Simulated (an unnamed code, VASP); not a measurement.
**Two plane-wave programs on FeGe**

INCAR

```
  PREC = Accurate
  ENCUT = 690
  EDIFF = 1E-6
  ISMEAR = 0
  SIGMA = 0.0321
  LREAL = F
  LASPH = T
  NELM = 120
  ALGO = Normal
  ISIF = 2
  LWAVE = F
  LCHARG = F
  NBANDS = 70
  GGA_COMPAT = F
```

File KPOINTS:

```
Automatic mesh
0
Gamma
  4 4 4
```

POSCAR

```
FeGe
1.0
    4.6634920000      0.0000000000      0.0000000000
    0.0000000000      4.6634920000      0.0000000000
    0.0000000000      0.0000000000      4.6634920000
Ge Fe
4 4
Direct
    0.8420000000      0.8420000000      0.8420000000
    0.6580000000      0.1580000000      0.3420000000
    0.3420000000      0.6580000000      0.1580000000
    0.1580000000      0.3420000000      0.6580000000
    0.1350000000      0.1350000000      0.1350000000
    0.3650000000      0.8650000000      0.6350000000
    0.6350000000      0.3650000000      0.8650000000
    0.8650000000      0.6350000000      0.3650000000
```

Input for the unnamed code:

```yaml
crystal:
  lattice:
    - [4.663492, 0.0, 0.0]
    - [0.0, 4.663492, 0.0]
    - [0.0, 0.0, 4.663492]
  atoms:
    - { symbol: Ge, position: [0.842, 0.842, 0.842] }
    - { symbol: Ge, position: [0.658, 0.158, 0.342] }
    - { symbol: Ge, position: [0.342, 0.658, 0.158] }
    - { symbol: Ge, position: [0.158, 0.342, 0.658] }
    - { symbol: Fe, position: [0.135, 0.135, 0.135] }
    - { symbol: Fe, position: [0.365, 0.865, 0.635] }
    - { symbol: Fe, position: [0.635, 0.365, 0.865] }
    - { symbol: Fe, position: [0.865, 0.635, 0.365] }
  symmetry: { tolerance: 0.0003 }
kpoints:
  mp_grid: { grid: [4, 4, 4], shift: [0, 0, 0] }
magnetization:
  spin_polarized: false
scf:
  occupations: { method: gaussian, width: 0.0321 }
  n_extra_bands: 8
hamiltonian:
  pseudopotentials: { kind: paw }
  xc: lda
basis:
  ecutwfc: 420
output:
  forces: true
  stress: true
  eigenvalues: true
```

Alike in both runs: task single point; functional LDA; k mesh 4 × 4 × 4; occupations gaussian, width 0.0321 eV; no spin polarisation.

```csv
,VASP,unnamed code
version,VASP 6.6.1,unnamed code
potentials or method,"VASP PAW LDA potentials, release 64 (Ge_d, Fe_sv)",PAW plane waves
plane-wave cutoff (eV),690,420
valence electrons in the cell,120,120
```

|  | VASP | unnamed code | unnamed code less VASP |
| --- | --- | --- | --- |
| pressure (GPa) | -15.8 | -15.6 | +0.16 |
| rms of the force components (eV/Å) | 0.224 | 0.229 | +0.0052 |

LDA's correlation is that of Perdew and Zunger in VASP and of Perdew and Wang (1992) in the unnamed code. Atom by atom the forces differ by 0.008 eV/Å (rms over components).

Time and hardware:

- unnamed code: 3.2 s of wall time on 1 thread of an Intel Xeon 6975P-C (Granite Rapids), started by `dft run input.yaml --threads 1 --pin off --max-ram 2560MiB --backend cpu --events-out ev --progress --plain --runs-dir out`.

Each run was timed once on a shared host, so it is rough. A time includes anything else that the run computed. The unnamed code was a development build. These times show the scale of the cost.
